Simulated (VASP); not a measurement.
## HfB: single point with RPBE

Crystal: HfB.

```
Hf B
1.0
     0.00000    2.31000    2.31000
     2.31000    0.00000    2.31000
     2.31000    2.31000    0.00000
Hf B
1 1
Direct
  0.48938 0.50055 0.52387
  0.96424 0.98199 0.04876
```

This cell differs from its parent crystal: atoms moved at random.

```json
{
  "Program": "VASP 6.6.1",
  "Task": "single point",
  "Functional": "RPBE",
  "Potentials or basis": "VASP PAW PBE potentials, release 64 (Hf_pv, B)",
  "Cutoff": "500 eV",
  "k mesh": "10 × 10 × 10",
  "Occupations": "gaussian, width 0.05 eV",
  "Spin": "no spin polarisation",
  "Dipole correction": "no",
  "Further INCAR settings": "ALGO = Normal; EDIFF = 1e-06; NBANDS = 14"
}
```

```
Pressure               : 34.9 GPa
Largest force          : 1.158 eV/Å
Band gap on the k mesh : zero (an odd number of electrons rules out a gap without spin polarisation)
```

Forces on the atoms (eV/Å):
```
Hf   0.162 -0.007 -1.147
B   -0.162  0.007  1.147
```

Stress tensor (GPa, compression positive):
```
33.92  0.00  0.19
 0.00 33.86 -0.01
 0.19 -0.01 36.87
```

Levels at points of the mesh, in eV from the Fermi level:
| k point | band 3 | band 4 | band 5 | band 6 | band 7 | band 8 | band 9 | band 10 | band 11 | band 12 |
| --- | --- | --- | --- | --- | --- | --- | --- | --- | --- | --- |
| (0.00, 0.00, 0.00) | -28.31 | -9.60 | 2.02 | 2.02 | 2.24 | 3.27 | 4.12 | 4.20 | 4.33 | 5.01 |
| (0.50, 0.00, 0.00) | -28.39 | -5.04 | -4.10 | -1.36 | -1.35 | 6.55 | 6.59 | 7.63 | 8.38 | 13.54 |
| (0.00, 0.50, 0.00) | -28.39 | -5.03 | -4.11 | -1.35 | -1.33 | 6.54 | 6.58 | 7.63 | 8.35 | 13.46 |
| (0.00, 0.00, 0.50) | -28.39 | -5.04 | -4.10 | -1.36 | -1.35 | 6.55 | 6.59 | 7.63 | 8.38 | 13.53 |
| (0.50, 0.50, 0.50) | -28.39 | -5.03 | -4.11 | -1.35 | -1.33 | 6.54 | 6.58 | 7.63 | 8.36 | 13.47 |
| (0.50, 0.50, 0.00) | -28.57 | -6.76 | -1.09 | -0.90 | 2.37 | 2.37 | 6.29 | 7.94 | 7.94 | 9.32 |
| (0.00, 0.50, 0.50) | -28.57 | -6.76 | -1.20 | -0.93 | 2.33 | 2.51 | 6.33 | 7.95 | 7.96 | 9.47 |
| (0.50, 0.00, 0.50) | -28.57 | -6.76 | -1.20 | -0.93 | 2.33 | 2.51 | 6.33 | 7.95 | 7.96 | 9.48 |

Wall time 110 s on 1 thread of Intel Xeon 8481C, on a shared host, peak memory 0.28 GiB.

Caveat: the cell differs from its parent crystal (atoms moved at random); the cell stands under pressure; the PAW data sets were made with another functional, which shifts forces and pressure a little; spin-orbit coupling is left out, which moves the levels of the heavy elements; an odd number of electrons without spin polarisation forces a metal; a magnetic or distorted state may lie lower.
